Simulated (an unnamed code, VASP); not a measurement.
## One calculation of AlFe, two programs

POSCAR

```
AlFe
1.0
    2.9100000000      0.0000000000      0.0000000000
    0.0000000000      2.9100000000      0.0000000000
    0.0000000000      0.0000000000      2.9100000000
Fe Al
1 1
Direct
    0.5000000000      0.5000000000      0.5000000000
    0.0000000000      0.0000000000      0.0000000000
```

File INCAR.step1:

```
PREC     = Accurate       # precision mode
ENCUT    = 510            # plane-wave cutoff, eV
EDIFF    = 1E-5           # SCF threshold, eV
ISMEAR   = -1             # smearing method
SIGMA    = 0.05           # smearing width, eV
LREAL    = False          # projectors in reciprocal space
LASPH    = True           # aspherical terms in the spheres
NELM     = 200            # most SCF steps
ALGO     = Normal         # electronic algorithm
ISIF     = 2              # what is computed and relaxed
LWAVE    = True           # write WAVECAR
LCHARG   = False          # write CHGCAR
ISPIN    = 2              # spin polarisation
MAGMOM   = 3 0            # initial moments
LORBIT   = 11             # projections on sites
LMAXMIX  = 4              # l up to which the mixer works
GGA      = PE             # functional
NBANDS   = 20             # bands
GGA_COMPAT= False
```

The input INCAR.step2:

```
PREC     = Accurate       # precision mode
ENCUT    = 510            # plane-wave cutoff, eV
EDIFF    = 1E-6           # SCF threshold, eV
ISMEAR   = -1             # smearing method
SIGMA    = 0.05           # smearing width, eV
LREAL    = False          # projectors in reciprocal space
LASPH    = True           # aspherical terms in the spheres
NELM     = 200            # most SCF steps
ALGO     = Normal         # electronic algorithm
ISIF     = 2              # what is computed and relaxed
LWAVE    = False          # write WAVECAR
LCHARG   = False          # write CHGCAR
ISPIN    = 2              # spin polarisation
MAGMOM   = 3 0            # initial moments
LORBIT   = 11             # projections on sites
LMAXMIX  = 4              # l up to which the mixer works
GGA      = PE             # functional
LHFCALC  = True           # exact exchange
HFSCREEN = 0.2079         # screening, 1/A
PRECFOCK = Normal       
ISTART   = 1            
NBANDS   = 20             # bands
GGA_COMPAT= False
```

The input KPOINTS:

```
regular mesh
0
Gamma
  5 5 5
```

File input.yaml:

```yaml
crystal:
  lattice:
    - [2.91, 0.0, 0.0]
    - [0.0, 2.91, 0.0]
    - [0.0, 0.0, 2.91]
  atoms:
    - { symbol: Fe, position: [0.5, 0.5, 0.5], spin: 3.0 }
    - { symbol: Al, position: [0.0, 0.0, 0.0] }
hamiltonian:
  xc: hse06
  pseudopotentials: { kind: paw }
magnetization:
  spin_polarized: true
kpoints:
  mp_grid: { grid: [5, 5, 5] }
  band_path:
    path:
      - [[0.0, 0.0, 0.0], [0.0, 0.5, 0.0], [0.5, 0.5, 0.0], [0.0, 0.0, 0.0], [0.5, 0.5, 0.5], [0.0, 0.5, 0.0]]
      - [[0.5, 0.5, 0.0], [0.5, 0.5, 0.5]]
    npoints: 4
scf:
  occupations: { method: fermi_dirac, width: 0.05 }
  n_extra_bands: 6
output:
  forces: true
  stress: true
  eigenvalues: true
  fatbands: false
```

Alike in both runs: functional HSE06; k mesh 5 × 5 × 5; occupations fermi-dirac, width 0.05 eV; collinear spin.

|  | VASP | unnamed code |
| --- | --- | --- |
| version | VASP 6.6.1 | unnamed code |
| potentials or method | VASP PAW PBE potentials, release 64 (Fe_sv, Al) | unnamed-code PAW |
| plane-wave cutoff (eV) | 510 | 420 |
| valence electrons in the cell | 19 | 19 |
| task | single point | band structure |

The unnamed code gave:

```
gap on the k mesh at the Fermi level (eV)                     : none
net moment per atom (μB)                                      : 0.48
size of the moment on the site where the two differ most (μB) : 1.19
```

Estimate VASP's values.

gap on the k mesh at the Fermi level (eV): none; net moment per atom (μB): 0.48; size of the moment on the site where the two differ most (μB): 1.16.

Site moments also hang on the region over which each program counts them. A gap of «none» marks a metal or a gap that the smearing closes. With one functional, cell and mesh, what is left measures potentials, basis and numerics.

The k mesh is coarse, so the values compare programs but aren't converged. Noted on the unnamed code's run: the magnetic or orbital state may not be the lowest.

How long it took:

- unnamed code: 100 s of wall time on 2 threads of an Intel Xeon Platinum 8488C (Sapphire Rapids), started by `dft run input.yaml --threads 2 --pin off --max-ram 5632MiB --backend cpu --events-out ev --progress --plain --runs-dir out`.

Each time is that of a single run on a shared host, so it is rough. A run may also have computed things that aren't shown. The unnamed code was a development build. These times show the scale of the cost.
